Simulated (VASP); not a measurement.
The system is CdF2, a slab with vacuum.

```xyz
3
Lattice="3.2841 0.0000 0.0000 -1.6421 2.8441 0.0000 0.0000 0.0000 28.5868" Properties=species:S:1:pos:R:3 pbc="T T T"
Cd    0.0000    1.8961    9.0000
F     1.6421    0.9480   10.2348
F     1.6421    0.9480    7.7652
```

Base run:

- Program: VASP 6.6.1
- Functional: r2SCAN
- Potentials or basis: VASP PAW PBE potentials, release 64 (Cd, F)
- Cutoff: 520 eV
- k mesh: 12 × 12 × 1
- Occupations: gaussian, width 0.01 eV
- Spin: no spin polarisation

Its results: band gap on the k mesh 3.63 eV (least direct gap 4.06 eV); largest force 0.129 eV/Å.

Q: The run is repeated on the same cell with these changes: functional from r2SCAN to PBE; further incar settings from ALGO = Normal; EDIFF = 1e-07; NBANDS = 20 to ALGO = Normal; EDIFF = 1e-06; NBANDS = 20. What comes out?

A: Band gap on the k mesh 3.06 eV (least direct gap 3.49 eV); largest force 0.472 eV/Å.

Caveats: the PAW data sets were made with another functional, which shifts forces and pressure a little (at least some runs).

A k mesh can miss the band edges.

Wall time of the runs with 3 atoms in the input: PBE single point, 2.5 min; r2SCAN single point, 11 min. They ran on one MPI rank of Intel Xeon 8259CL. Launch command: `mpirun -np 1 vasp_std > vasp.out`. Each time covers all that its run computed. The hosts were shared, so the times are rough.
